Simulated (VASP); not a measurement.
# BaTiO3 (Pm-3m) in VASP: single point with PBE

Aim: the single point of BaTiO3 with PBE.

Program: VASP 6.6.1. These are calculated values, not measurements. Logs are shortened: lines on timing, memory, paths and dates and some standing lists are left out, and cuts for length are marked.

**1. The cell of the first run**

Symmetry: Pm-3m, No. 221, cubic system. The conventional cell has a = 3.975 Å, b = 3.975 Å, c = 3.975 Å, α = 90.00°, β = 90.00°, γ = 90.00°. Within 3.7 Å of Ba (site symmetry m-3m) lie 12 O at 2.81 Å and 8 Ti at 3.44 Å. Within 2.6 Å of Ti (site symmetry m-3m) lie 6 O at 1.99 Å. Within 2.6 Å of O (site symmetry 4/mmm) lie 2 Ti at 1.99 Å.

**2. Single point, PBE**

Input file INCAR:

```
PREC     = Accurate       # precision mode
ENCUT    = 1340           # plane-wave cutoff, eV
EDIFF    = 1E-6           # SCF threshold, eV
ISMEAR   = 0              # smearing method
SIGMA    = 0.1            # smearing width, eV
LREAL    = False          # projectors in reciprocal space
LASPH    = True           # aspherical terms in the spheres
NELM     = 120            # most SCF steps
ALGO     = Normal         # electronic algorithm
ISIF     = 2              # what is computed and relaxed
LWAVE    = False          # write WAVECAR
LCHARG   = False          # write CHGCAR
GGA      = PE             # functional
NBANDS   = 28             # bands
GGA_COMPAT= False
```

Input file KPOINTS:

```
regular mesh
0
Gamma
  4 4 4
```

Input file POSCAR:

```
BaTiO3
1.0
    3.9753268226      0.0000000000      0.0000000000
    0.0000000000      3.9753268226      0.0000000000
    0.0000000000      0.0000000000      3.9753268226
Ba Ti O
1 1 3
Direct
    0.0000000000      0.0000000000      0.0000000000
    0.5000000000      0.5000000000      0.5000000000
    0.0000000000      0.5000000000      0.5000000000
    0.5000000000      0.0000000000      0.5000000000
    0.5000000000      0.5000000000      0.0000000000
```

Potentials or basis: VASP PAW PBE potentials, release 64 (Ba_sv, Ti_sv, O_h).

Started as:

```sh
$ cat potpaw_PBE.64/Ba_sv/POTCAR potpaw_PBE.64/Ti_sv/POTCAR potpaw_PBE.64/O_h/POTCAR > POTCAR
$ mpirun -np 1 vasp_std > vasp.out
```

OUTCAR:

```text
PREC = Accurate
   ENCUT = 1340
   EDIFF = 1E-6
   ISMEAR = 0
   LREAL = False
   LASPH = True
   NELM = 120
   ISIF = 2
   GGA = PE

 ion  position               nearest neighbor table
   1  0.000  0.000  0.000-   3 2.81   4 2.81   5 2.81   3 2.81   4 2.81   3 2.81   5 2.81   3 2.81
                             4 2.81   5 2.81   4 2.81   5 2.81   2 3.44   2 3.44   2 3.44   2 3.44
   2  0.500  0.500  0.500-   3 1.99   4 1.99   5 1.99   5 1.99   4 1.99   3 1.99   1 3.44   1 3.44
                             1 3.44   1 3.44   1 3.44   1 3.44   1 3.44   1 3.44
   3  0.000  0.500  0.500-   2 1.99   2 1.99   1 2.81   1 2.81   1 2.81   1 2.81
   4  0.500  0.000  0.500-   2 1.99   2 1.99   1 2.81   1 2.81   1 2.81   1 2.81
   5  0.500  0.500  0.000-   2 1.99   2 1.99   1 2.81   1 2.81   1 2.81   1 2.81

  LATTYP: Found a simple cubic cell.
 ALAT       =     3.9753268226

  Lattice vectors:

 A1 = (   3.9753268226,   0.0000000000,   0.0000000000)
 A2 = (   0.0000000000,   3.9753268226,   0.0000000000)
 A3 = (   0.0000000000,   0.0000000000,   3.9753268226)

Analysis of symmetry for initial positions (statically):
=====================================================================
 Subroutine PRICEL returns:
 Original cell was already a primitive cell.

 Routine SETGRP: Setting up the symmetry group for a
 simple cubic supercell.

 Subroutine GETGRP returns: Found 48 space group operations
 (whereof 48 operations were pure point group operations)
 out of a pool of 48 trial point group operations.

The static configuration has the point symmetry O_h .

Analysis of symmetry for dynamics (positions and initial velocities):
=====================================================================
 Subroutine PRICEL returns:
 Original cell was already a primitive cell.

 Routine SETGRP: Setting up the symmetry group for a
 simple cubic supercell.

 Subroutine GETGRP returns: Found 48 space group operations
 (whereof 48 operations were pure point group operations)
 out of a pool of 48 trial point group operations.

The dynamic configuration has the point symmetry O_h .

 Subroutine INISYM returns: Found 48 space group operations
 (whereof 48 operations are pure point group operations),
 and found     1 'primitive' translations

----------------------------------------------------------------------------------------

                                     Primitive cell

  volume of cell :      62.8230

  direct lattice vectors                    reciprocal lattice vectors
     3.975326823  0.000000000  0.000000000     0.251551645  0.000000000  0.000000000
     0.000000000  3.975326823  0.000000000     0.000000000  0.251551645  0.000000000
     0.000000000  0.000000000  3.975326823     0.000000000  0.000000000  0.251551645

  length of vectors
     3.975326823  3.975326823  3.975326823     0.251551645  0.251551645  0.251551645

  position of ions in fractional coordinates (direct lattice)
     0.000000000  0.000000000  0.000000000
     0.500000000  0.500000000  0.500000000
     0.000000000  0.500000000  0.500000000
     0.500000000  0.000000000  0.500000000
     0.500000000  0.500000000  0.000000000

  ion indices of the primitive-cell ions
   primitive index   ion index
                 1           1
                 2           2
                 3           3
                 4           4
                 5           5

----------------------------------------------------------------------------------------

 KPOINTS: regular mesh

Automatic generation of k-mesh.
 Grid dimensions read from file:
 generate k-points for:    4    4    4

 Generating k-lattice:

  Cartesian coordinates                     Fractional coordinates (reciprocal lattice)
     0.062887911  0.000000000  0.000000000     0.250000000  0.000000000  0.000000000
     0.000000000  0.062887911  0.000000000     0.000000000  0.250000000  0.000000000
     0.000000000  0.000000000  0.062887911     0.000000000  0.000000000  0.250000000

  Length of vectors
     0.062887911  0.062887911  0.062887911

  Shift w.r.t. Gamma in fractional coordinates (k-lattice)
     0.000000000  0.000000000  0.000000000

 Subroutine IBZKPT returns following result:
 ===========================================

 Found     10 irreducible k-points:

 Following reciprocal coordinates:
            Coordinates               Weight
  0.000000  0.000000  0.000000      1.000000
  0.250000  0.000000  0.000000      6.000000
  0.500000  0.000000  0.000000      3.000000
  0.250000  0.250000  0.000000     12.000000
  0.500000  0.250000  0.000000     12.000000
  0.500000  0.500000  0.000000      3.000000
  0.250000  0.250000  0.250000      8.000000
  0.500000  0.250000  0.250000     12.000000
  0.500000  0.500000  0.250000      6.000000
  0.500000  0.500000  0.500000      1.000000
   k-points           NKPTS =     10   k-points in BZ     NKDIM =     10   number of bands    NBANDS=     28
   number of dos      NEDOS =    301   number of ions     NIONS =      5
   total plane-waves  NPLWV = 110592
   dimension x,y,z NGX =    48 NGY =   48 NGZ =   48
   dimension x,y,z NGXF=    96 NGYF=   96 NGZF=   96
   ions per type =               1   1   3
   NGX,Y,Z   is equivalent  to a cutoff of  20.07, 20.07, 20.07 a.u.
   NGXF,Y,Z  is equivalent  to a cutoff of  40.15, 40.15, 40.15 a.u.
 SYSTEM =  unknown system
   PREC   = accura    normal or accurate (medium, high low for compatibility)
   ISTART =      0    job   : 0-new  1-cont  2-samecut
   ICHARG =      2    charge: 1-file 2-atom 10-const
   ISPIN  =      1    spin polarized calculation?
   LNONCOLLINEAR =      F non collinear calculations
   LSORBIT =      F    spin-orbit coupling
   LASPH  =      T    aspherical Exc in radial PAW
   ENCUT  = 1340.0 eV  98.49 Ry    9.92 a.u.  11.87 11.87 11.87*2*pi/ulx,y,z
   NELM   =    120;   NELMIN=  2; NELMDL= -5     # of ELM steps
   EDIFF  = 0.1E-05   stopping-criterion for ELM
   LREAL  =      F    real-space projection
   EDIFFG = 0.1E-04   stopping-criterion for IOM
   NSW    =      0    number of steps for IOM
   IBRION =     -1    ionic relax: 0-MD 1-quasi-New 2-CG
   NFREE  =      0    steps in history (QN), initial steepest desc. (CG)
   ISIF   =      2    stress and relaxation
   ISYM   =      2    0-nonsym 1-usesym 2-fastsym
   POTIM  = 0.5000    time-step for ionic-motion
   TEBEG  =    0.0;   TEEND  =   0.0 temperature during run
   PSTRESS=    0.0 pullay stress
   NELECT =      40.0000    total number of electrons
   NUPDOWN=      -1.0000    fix difference up-down
   EMIN   =  10.00;   EMAX   =-10.00  energy-range for DOS
   EFERMI =   0.00;   METHOD = LEGACY
   ISMEAR =     0;   SIGMA  =   0.10  broadening in eV -4-tet -1-fermi 0-gaus
   EFERMI_NEDOS =   21; number of points for ismear=-14 and -15
   IALGO  =     38    algorithm
   IMIX   =      4    mixing-type and parameters
     AMIX     =   0.40;   BMIX     =  1.00
     AMIX_MAG =   1.60;   BMIX_MAG =  1.00
  volume/ion in A,a.u.               =      12.56        84.79
  Fermi-wavevector in a.u.,A,eV,Ry     =   1.408387  2.661465 26.987887  1.983554
  Thomas-Fermi vector in A             =   2.530550
   LORBIT       =      0    0 simple, 1 ext, 2 COOP (PROOUT), +10 PAW based schemes
   GGA     = PE    functional components
   LHFCALC =     F    Hartree Fock is set to
   AEXX    =    0.0000 exact exchange contribution
   IVDW    =     0    specifies the selected vdW correction
   LEPSILON=     F    determine dielectric tensor
   LRPA    =     F    only Hartree local field effects (RPA)
 non-spin polarized calculation
 Gauss-broadening in eV      SIGMA  =   0.10
  energy-cutoff  :     1340.00
  volume of cell :       62.82
 maximum number of plane-waves:      7088
 NGX is ok and might be reduce to    48

 number of electron      40.0000003 magnetization

 Free energy of the ion-electron system (eV)
  ---------------------------------------------------
  ext. energy  EPLUGINS =         0.00000000
  ---------------------------------------------------
  free energy    TOTEN  =       -39.92922100 eV

  energy without entropy =      -39.92922100  energy(sigma->0) =      -39.92922100

 E-fermi :   4.8091     XC(G=0): -11.3720

 val. band max:        4.3606833670   @ k =   0.5000   0.5000   0.5000
 cond. band min:       6.1320044559   @ k =   0.0000   0.0000   0.0000
 fundamental gap:      1.7713210889
 Fermi energy:         4.8091265156

 k-point     1 :       0.0000    0.0000    0.0000
  band No.  band energies     occupation
      1     -52.2140      2.00000
      2     -28.4348      2.00000
      3     -28.4348      2.00000
      4     -28.4348      2.00000
      5     -20.4047      2.00000
      6     -12.5750      2.00000
[... 20 lines left out ...]
     27       9.4357      0.00000
     28      11.9792      0.00000

 k-point     2 :       0.2500    0.0000    0.0000
  band No.  band energies     occupation
      1     -52.2135      2.00000
      2     -28.4637      2.00000
      3     -28.4337      2.00000
      4     -28.4337      2.00000
      5     -20.3388      2.00000
      6     -12.6649      2.00000
[... 20 lines left out ...]
     27      10.5910      0.00000
     28      12.8297      0.00000

 k-point     3 :       0.5000    0.0000    0.0000
  band No.  band energies     occupation
      1     -52.2129      2.00000
      2     -28.4924      2.00000
      3     -28.4326      2.00000
      4     -28.4326      2.00000
      5     -20.2707      2.00000
      6     -12.8419      2.00000
[... 20 lines left out ...]
     27      12.0774      0.00000
     28      12.6449      0.00000

 k-point     4 :       0.2500    0.2500    0.0000
  band No.  band energies     occupation
      1     -52.2129      2.00000
      2     -28.4627      2.00000
      3     -28.4617      2.00000
      4     -28.4326      2.00000
      5     -20.2846      2.00000
      6     -12.5580      2.00000
[... 144 lines left out ...]
     27      12.7632      0.00000
     28      12.7817      0.00000

 k-point     9 :       0.5000    0.5000    0.2500
  band No.  band energies     occupation
      1     -52.2113      2.00000
      2     -28.4871      2.00000
      3     -28.4871      2.00000
      4     -28.4582      2.00000
      5     -20.1503      2.00000
      6     -11.9487      2.00000
[... 20 lines left out ...]
     27      12.5453      0.00000
     28      12.5453      0.00000

 k-point    10 :       0.5000    0.5000    0.5000
  band No.  band energies     occupation
      1     -52.2107      2.00000
      2     -28.4857      2.00000
      3     -28.4857      2.00000
      4     -28.4857      2.00000
      5     -20.1135      2.00000
      6     -11.6413      2.00000
[... 20 lines left out ...]
     27      12.2430      0.00000
     28      12.2430      0.00000

------------------------ aborting loop because EDIFF is reached ----------------------------------------

  FORCE on cell =-STRESS in cart. coord.  units (eV):
  Direction    XX          YY          ZZ          XY          YZ          ZX
  --------------------------------------------------------------------------------------
  -------------------------------------------------------------------------------------
  Total        2.9786340      2.9786340      2.9786340      0.0000000      0.0000000     -0.0000000
  in kB       75.9642412     75.9642412     75.9642412      0.0000000      0.0000000     -0.0000000
  external PRESSURE =      75.9642412 kB  Pullay stress =       0.0000000 kB

 VOLUME and BASIS-vectors are now :
 -----------------------------------------------------------------------------
  energy-cutoff  :     1340.00
  volume of cell :       62.82
      direct lattice vectors                 reciprocal lattice vectors
     3.975326823  0.000000000  0.000000000     0.251551645  0.000000000  0.000000000
     0.000000000  3.975326823  0.000000000     0.000000000  0.251551645  0.000000000
     0.000000000  0.000000000  3.975326823     0.000000000  0.000000000  0.251551645

 POSITION                                       TOTAL-FORCE (eV/Angst)
 -----------------------------------------------------------------------------------
      0.00000      0.00000      0.00000         0.000000      0.000000      0.000000
      1.98766      1.98766      1.98766         0.000000      0.000000      0.000000
      0.00000      1.98766      1.98766         0.000000      0.000000      0.000000
      1.98766      0.00000      1.98766         0.000000      0.000000      0.000000
      1.98766      1.98766      0.00000         0.000000      0.000000      0.000000
 -----------------------------------------------------------------------------------
    total drift:                                0.000000     -0.000000     -0.000000

  FREE ENERGIE OF THE ION-ELECTRON SYSTEM (eV)
  ---------------------------------------------------
  free  energy   TOTEN  =       -39.9292209954 eV

  energy  without entropy=      -39.9292209954  energy(sigma->0) =      -39.92922100
```

Wall time 60 s (1 thread of AMD EPYC 7R13 (Zen 3), shared host); peak memory 0.34 GiB.

Results:

| Item | Value |
| --- | --- |
| Free energy | -39.9292 eV |
| Pressure | 7.6 GPa |
| Band gap on the k mesh | 1.77 eV (least direct gap 1.90 eV) |

Caveat: the cell stands under pressure; spin-orbit coupling is left out, which moves the levels of the heavy elements. A k mesh can miss the band edges.
